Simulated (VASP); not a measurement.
# TeWSe in VASP: single point with HSE06

Aim: the single point of TeWSe with HSE06.

Everything below comes from runs of VASP 6.6.1. Logs are shortened: lines on timing, memory, paths and dates and some standing lists are left out, and cuts for length are marked.

## Step 1: The cell of the first run

The cell holds a slab with vacuum, 3 atoms: a = 3.305 Å, b = 3.305 Å, c = 26.280 Å, α = 90.00°, β = 90.00°, γ = 120.00°.

## Step 2: Single point, HSE06

Input file POSCAR:

```
TeWSe
1.0
    3.3046189621      0.0000000000      0.0000000000
   -1.6523094811      2.8618839710      0.0000000000
    0.0000000000      0.0000000000     26.2800000000
Se W Te
1 1 1
Direct
    0.6666666667      0.3333333333      0.2961924495
    0.3333333333      0.6666666667      0.3587390472
    0.6666666667      0.3333333333      0.4306226293
```

Input file INCAR.step1:

```
SYSTEM = TeWSe
PREC = Accurate ; ENCUT = 400
EDIFF = 1E-5 ; ISMEAR = 0
SIGMA = 0.04 ; LREAL = .False.
LASPH = .True. ; NELM = 120
ALGO = Normal ; ISIF = 2
LWAVE = .True. ; LCHARG = .False.
LDIPOL = .True. ; IDIPOL = 3
DIPOL = 0.5 0.5 0.362 ; NBANDS = 20
GGA = PE ; GGA_COMPAT = .False.
NELMDL = -8
```

Input file INCAR.step2:

```
SYSTEM = TeWSe
PREC = Accurate ; ENCUT = 400
EDIFF = 1E-6 ; ISMEAR = 0
SIGMA = 0.04 ; LREAL = .False.
LASPH = .True. ; NELM = 120
ALGO = Normal ; ISIF = 2
LWAVE = .False. ; LCHARG = .False.
LDIPOL = .True. ; IDIPOL = 3
DIPOL = 0.5 0.5 0.362 ; GGA = PE
LHFCALC = .True. ; HFSCREEN = 0.2079
PRECFOCK = Normal ; NBANDS = 20
ISTART = 1 ; GGA_COMPAT = .False.
```

Input file KPOINTS:

```
regular mesh
0
Gamma
  6 6 1
  0 0 0
```

Potentials or basis: VASP PAW PBE potentials, release 64 (Se, W_sv, Te).

The run is started by

```
$ cat potpaw_PBE.64/Se/POTCAR potpaw_PBE.64/W_sv/POTCAR potpaw_PBE.64/Te/POTCAR > POTCAR
$ cp INCAR.step1 INCAR
$ mpirun -np 1 vasp_std > vasp.out
$ cp INCAR.step2 INCAR
$ mpirun -np 1 vasp_std > vasp.out
```

OUTCAR:

```text
SYSTEM = TeWSe
   PREC = Accurate
   ENCUT = 400
   EDIFF = 1E-6
   ISMEAR = 0
   LREAL = .False.
   LASPH = .True.
   NELM = 120
   ISIF = 2
   GGA = PE
   LHFCALC = .True.
   HFSCREEN = 0.2079
   PRECFOCK = Normal
   ISTART = 1

 ion  position               nearest neighbor table
   1  0.667  0.333  0.296-   2 2.52   2 2.52   2 2.52
   2  0.333  0.667  0.359-   1 2.52   1 2.52   1 2.52   3 2.68   3 2.68   3 2.68
   3  0.667  0.333  0.431-   2 2.68   2 2.68   2 2.68

  LATTYP: Found a hexagonal cell.
 ALAT       =     3.3046189621
 C/A-ratio  =     7.9525053573

  Lattice vectors:

 A1 = (   3.3046189621,   0.0000000000,   0.0000000000)
 A2 = (  -1.6523094811,   2.8618839710,   0.0000000000)
 A3 = (   0.0000000000,   0.0000000000,  26.2800000000)

Analysis of symmetry for initial positions (statically):
=====================================================================
 Subroutine PRICEL returns:
 Original cell was already a primitive cell.

 Routine SETGRP: Setting up the symmetry group for a
 hexagonal supercell.

 Subroutine GETGRP returns: Found  6 space group operations
 (whereof  6 operations were pure point group operations)
 out of a pool of 24 trial point group operations.

The static configuration has the point symmetry C_3v.

Analysis of symmetry for dynamics (positions and initial velocities):
=====================================================================
 Subroutine PRICEL returns:
 Original cell was already a primitive cell.

 Routine SETGRP: Setting up the symmetry group for a
 hexagonal supercell.

 Subroutine GETGRP returns: Found  6 space group operations
 (whereof  6 operations were pure point group operations)
 out of a pool of 24 trial point group operations.

The dynamic configuration has the point symmetry C_3v.

 Subroutine INISYM returns: Found  6 space group operations
 (whereof  6 operations are pure point group operations),
 and found     1 'primitive' translations

----------------------------------------------------------------------------------------

                                     Primitive cell

  volume of cell :     248.5414

  direct lattice vectors                    reciprocal lattice vectors
     3.304618962  0.000000000  0.000000000     0.302606749  0.174710088  0.000000000
    -1.652309481  2.861883971  0.000000000     0.000000000  0.349420176  0.000000000
     0.000000000  0.000000000 26.280000000     0.000000000  0.000000000  0.038051750

  length of vectors
     3.304618962  3.304618962 26.280000000     0.349420176  0.349420176  0.038051750

  position of ions in fractional coordinates (direct lattice)
     0.666666667  0.333333333  0.296192449
     0.333333333  0.666666667  0.358739047
     0.666666667  0.333333333  0.430622629

  ion indices of the primitive-cell ions
   primitive index   ion index
                 1           1
                 2           2
                 3           3

----------------------------------------------------------------------------------------

 KPOINTS: regular mesh

Automatic generation of k-mesh.
 Grid dimensions read from file:
 generate k-points for:    6    6    1

 Generating k-lattice:

  Cartesian coordinates                     Fractional coordinates (reciprocal lattice)
     0.050434458  0.029118348  0.000000000     0.166666667  0.000000000  0.000000000
     0.000000000  0.058236696  0.000000000     0.000000000  0.166666667  0.000000000
     0.000000000  0.000000000  0.038051750     0.000000000  0.000000000  1.000000000

  Length of vectors
     0.058236696  0.058236696  0.038051750

  Shift w.r.t. Gamma in fractional coordinates (k-lattice)
     0.000000000  0.000000000  0.000000000

 Subroutine IBZKPT returns following result:
 ===========================================

 Found      7 irreducible k-points:

 Following reciprocal coordinates:
            Coordinates               Weight
  0.000000  0.000000  0.000000      1.000000
  0.166667  0.000000  0.000000      6.000000
  0.333333  0.000000  0.000000      6.000000
  0.500000  0.000000  0.000000      3.000000
  0.166667  0.166667  0.000000      6.000000
  0.333333  0.166667  0.000000     12.000000
  0.333333  0.333333  0.000000      2.000000
   k-points           NKPTS =      7   k-points in BZ     NKDIM =     36   number of bands    NBANDS=     20
   number of dos      NEDOS =    301   number of ions     NIONS =      3
   total plane-waves  NPLWV = 103680
   dimension x,y,z NGX =    24 NGY =   24 NGZ =  180
   dimension x,y,z NGXF=    48 NGYF=   48 NGZF=  360
   ions per type =               1   1   1
   NGX,Y,Z   is equivalent  to a cutoff of  12.07, 12.07, 11.39 a.u.
   NGXF,Y,Z  is equivalent  to a cutoff of  24.15, 24.15, 22.77 a.u.
 SYSTEM =  TeWSe
   PREC   = accura    normal or accurate (medium, high low for compatibility)
   ISTART =      1    job   : 0-new  1-cont  2-samecut
   ICHARG =      0    charge: 1-file 2-atom 10-const
   ISPIN  =      1    spin polarized calculation?
   LNONCOLLINEAR =      F non collinear calculations
   LSORBIT =      F    spin-orbit coupling
   LASPH  =      T    aspherical Exc in radial PAW
   ENCUT  =  400.0 eV  29.40 Ry    5.42 a.u.   5.39  5.39 42.86*2*pi/ulx,y,z
   NELM   =    120;   NELMIN=  2; NELMDL=  0     # of ELM steps
   EDIFF  = 0.1E-05   stopping-criterion for ELM
   LREAL  =      F    real-space projection
   EDIFFG = 0.1E-04   stopping-criterion for IOM
   NSW    =      0    number of steps for IOM
   IBRION =     -1    ionic relax: 0-MD 1-quasi-New 2-CG
   NFREE  =      0    steps in history (QN), initial steepest desc. (CG)
   ISIF   =      2    stress and relaxation
   ISYM   =      3    0-nonsym 1-usesym 2-fastsym
   POTIM  = 0.5000    time-step for ionic-motion
   TEBEG  =    0.0;   TEEND  =   0.0 temperature during run
   PSTRESS=    0.0 pullay stress
   NELECT =      26.0000    total number of electrons
   NUPDOWN=      -1.0000    fix difference up-down
   EMIN   =  10.00;   EMAX   =-10.00  energy-range for DOS
   EFERMI =   0.00;   METHOD = LEGACY
   ISMEAR =     0;   SIGMA  =   0.04  broadening in eV -4-tet -1-fermi 0-gaus
   EFERMI_NEDOS =   21; number of points for ismear=-14 and -15
   IALGO  =     38    algorithm
   IMIX   =      1    mixing-type and parameters
     AMIX     =   0.40;   BMIX     =  1.00
     AMIX_MAG =   1.60;   BMIX_MAG =  1.00
  volume/ion in A,a.u.               =      82.85       559.08
  Fermi-wavevector in a.u.,A,eV,Ry     =   0.771376  1.457690  8.095760  0.595022
  Thomas-Fermi vector in A             =   1.872781
   LORBIT       =      0    0 simple, 1 ext, 2 COOP (PROOUT), +10 PAW based schemes
   GGA     = PE    functional components
   LHFCALC =     T    Hartree Fock is set to
   PRECFOCK=normal    Normal, Fast or Accurate (Low or Medium for compatibility)
   ENCUT4O =  -1.0   cutoff for four orbital integrals eV
   NKREDX  =     1    reduce k-point grid by
   NKREDY  =     1    reduce k-point grid by
   NKREDZ  =     1    reduce k-point grid by
   AEXX    =    0.2500 exact exchange contribution
   HFSCREEN=    0.2079 screening length (either q_TF or 0.3 A-1)
   HFSCREENC=   0.2079 screening length for correlation (either q_TF or 0.3 A-1)
   ENCUTFOCK=  -1.0 apply spherical cutoff to Coloumb kernel
   IVDW    =     0    specifies the selected vdW correction
   LEPSILON=     F    determine dielectric tensor
   LRPA    =     F    only Hartree local field effects (RPA)
 non-spin polarized calculation
 Gauss-broadening in eV      SIGMA  =   0.04
  energy-cutoff  :      400.00
  volume of cell :      248.54
 maximum number of plane-waves:      4609
 NGX is ok and might be reduce to    24
  NGX = 18; NGY = 18; NGZ =140

 number of electron      25.9999996 magnetization

 dipolmoment           0.000000      0.000000     -0.036727 electrons x Angstroem

 Free energy of the ion-electron system (eV)
  ---------------------------------------------------
  ext. energy  EPLUGINS =         0.00000000
  ---------------------------------------------------
  free energy    TOTEN  =       -24.39272024 eV

  energy without entropy =      -24.39272024  energy(sigma->0) =      -24.39272024

 E-fermi :  -1.6924     XC(G=0):  -2.7507

 val. band max:       -1.9963423388   @ k =   0.3333   0.3333   0.0000
 cond. band min:      -0.0616369395   @ k =   0.1667   0.1667   0.0000
 fundamental gap:      1.9347053993
 Fermi energy:        -1.6923527195

 k-point     1 :       0.0000    0.0000    0.0000
  band No.  band energies     occupation
      1     -79.7880      2.00000
      2     -42.6490      2.00000
      3     -42.4234      2.00000
      4     -42.4234      2.00000
      5     -17.8621      2.00000
      6     -16.2484      2.00000
[... 12 lines left out ...]
     19       3.0378      0.00000
     20       3.3322      0.00000

 k-point     2 :       0.1667    0.0000    0.0000
  band No.  band energies     occupation
      1     -79.7847      2.00000
      2     -42.6358      2.00000
      3     -42.4965      2.00000
      4     -42.4408      2.00000
      5     -17.4234      2.00000
      6     -15.8846      2.00000
[... 12 lines left out ...]
     19       3.5777      0.00000
     20       3.9222      0.00000

 k-point     3 :       0.3333    0.0000    0.0000
  band No.  band energies     occupation
      1     -79.7779      2.00000
      2     -42.6401      2.00000
      3     -42.6087      2.00000
      4     -42.4755      2.00000
      5     -16.4480      2.00000
      6     -14.8176      2.00000
[... 12 lines left out ...]
     19       4.7149      0.00000
     20       5.0711      0.00000

 k-point     4 :       0.5000    0.0000    0.0000
  band No.  band energies     occupation
      1     -79.7746      2.00000
      2     -42.7107      2.00000
      3     -42.5949      2.00000
      4     -42.4927      2.00000
      5     -15.9019      2.00000
      6     -13.8443      2.00000
[... 12 lines left out ...]
     19       5.2484      0.00000
     20       5.5648      0.00000

 k-point     5 :       0.1667    0.1667    0.0000
  band No.  band energies     occupation
      1     -79.7796      2.00000
      2     -42.6157      2.00000
      3     -42.5910      2.00000
      4     -42.4804      2.00000
      5     -16.7082      2.00000
      6     -15.1573      2.00000
[... 12 lines left out ...]
     19       4.5898      0.00000
     20       4.9001      0.00000

 k-point     6 :       0.3333    0.1667    0.0000
  band No.  band energies     occupation
      1     -79.7746      2.00000
      2     -42.6742      2.00000
      3     -42.5952      2.00000
      4     -42.5296      2.00000
      5     -15.9171      2.00000
      6     -13.9315      2.00000
[... 12 lines left out ...]
     19       5.4754      0.00000
     20       6.3169      0.00000

 k-point     7 :       0.3333    0.3333    0.0000
  band No.  band energies     occupation
      1     -79.7729      2.00000
      2     -42.6294      2.00000
      3     -42.6185      2.00000
      4     -42.5886      2.00000
      5     -15.6436      2.00000
      6     -13.3412      2.00000
[... 12 lines left out ...]
     19       4.8389      0.00000
     20       6.9287      0.00000

------------------------ aborting loop because EDIFF is reached ----------------------------------------

 vacuum level on the upper side and lower side of the slab       (xc-potential included)        -0.453         0.344

  FORCE on cell =-STRESS in cart. coord.  units (eV):
  Direction    XX          YY          ZZ          XY          YZ          ZX
  --------------------------------------------------------------------------------------
  -------------------------------------------------------------------------------------
  Total        2.5112845      2.5112845     -0.0880551     -0.0000000     -0.0000000      0.0000000
  in kB       16.1885413     16.1885413     -0.5676312     -0.0000000     -0.0000000      0.0000000
  external PRESSURE =      10.6031505 kB  Pullay stress =       0.0000000 kB

 VOLUME and BASIS-vectors are now :
 -----------------------------------------------------------------------------
  energy-cutoff  :      400.00
  volume of cell :      248.54
      direct lattice vectors                 reciprocal lattice vectors
     3.304618962  0.000000000  0.000000000     0.302606749  0.174710088  0.000000000
    -1.652309481  2.861883971  0.000000000     0.000000000  0.349420176  0.000000000
     0.000000000  0.000000000 26.280000000     0.000000000  0.000000000  0.038051750

 POSITION                                       TOTAL-FORCE (eV/Angst)
 -----------------------------------------------------------------------------------
      1.65231      0.95396      7.78394        -0.000000     -0.000000      0.036095
     -0.00000      1.90792      9.42766         0.000000     -0.000000     -0.025633
      1.65231      0.95396     11.31676        -0.000000      0.000000     -0.010462
 -----------------------------------------------------------------------------------
    total drift:                                0.000000     -0.000000     -0.000996

  FREE ENERGIE OF THE ION-ELECTRON SYSTEM (eV)
  ---------------------------------------------------
  free  energy   TOTEN  =       -24.3927202413 eV

  energy  without entropy=      -24.3927202413  energy(sigma->0) =      -24.39272024

 vacuum level on the upper side and lower side of the slab         2.754         3.582
```

Run time: 20 min. Hardware: 1 thread of Intel Xeon Platinum 8375C at 2.90GHz (Ice Lake), shared host; peak memory 0.46 GiB.

Results:

```
Free energy            : -24.3927 eV
Largest force          : 0.036 eV/Å
Band gap on the k mesh : 1.93 eV (least direct gap 2.31 eV)
```

Forces on the atoms (eV/Å):
```
Se   0.000  0.000  0.036
W    0.000  0.000 -0.026
Te   0.000  0.000 -0.010
```

Caveat: the PAW data sets were made with another functional, which shifts forces and pressure a little; spin-orbit coupling is left out, which moves the levels of the heavy elements.
